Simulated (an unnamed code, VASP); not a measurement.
## SiSO: VASP beside the unnamed code

```
Si O S
1.0
     2.93448    0.00000    0.00000
    -1.46724    2.54133    0.00000
     0.00000    0.00000   28.74923
Si O S
1 1 1
Direct
  0.33333 0.66667 0.31846
  0.66667 0.33333 0.35375
  0.66667 0.33333 0.26694
```

Alike in both runs: task single point; functional PBE; k mesh 12 × 12 × 1; occupations fermi-dirac, width 0.02 eV; no spin polarisation.

|  | VASP | unnamed code |
| --- | --- | --- |
| version | VASP 6.6.1 | unnamed code |
| potentials or method | VASP PAW PBE potentials, release 64 (Si, O, S) | plane waves, PAW |
| plane-wave cutoff (eV) | 520 | 420 |
| valence electrons in the cell | 16 | 16 |

|  | VASP | unnamed code | unnamed code less VASP |
| --- | --- | --- | --- |
| rms of the force components (eV/Å) | 0.219 | 0.231 | +0.0124 |

Atom by atom the forces differ by 0.029 eV/Å (rms over components).

Cost of the runs:

- unnamed code: 3.6 s of wall time on 4 threads of an Arm Neoverse V1, started by `dft run input.yaml --threads 4 --pin off --max-ram 5529MiB --backend cpu --events-out ev --progress --plain --runs-dir out`.

Each run was timed once on a shared host, so it is rough. A time includes anything else that the run computed. The unnamed code was a development build. These times show the scale of the cost.
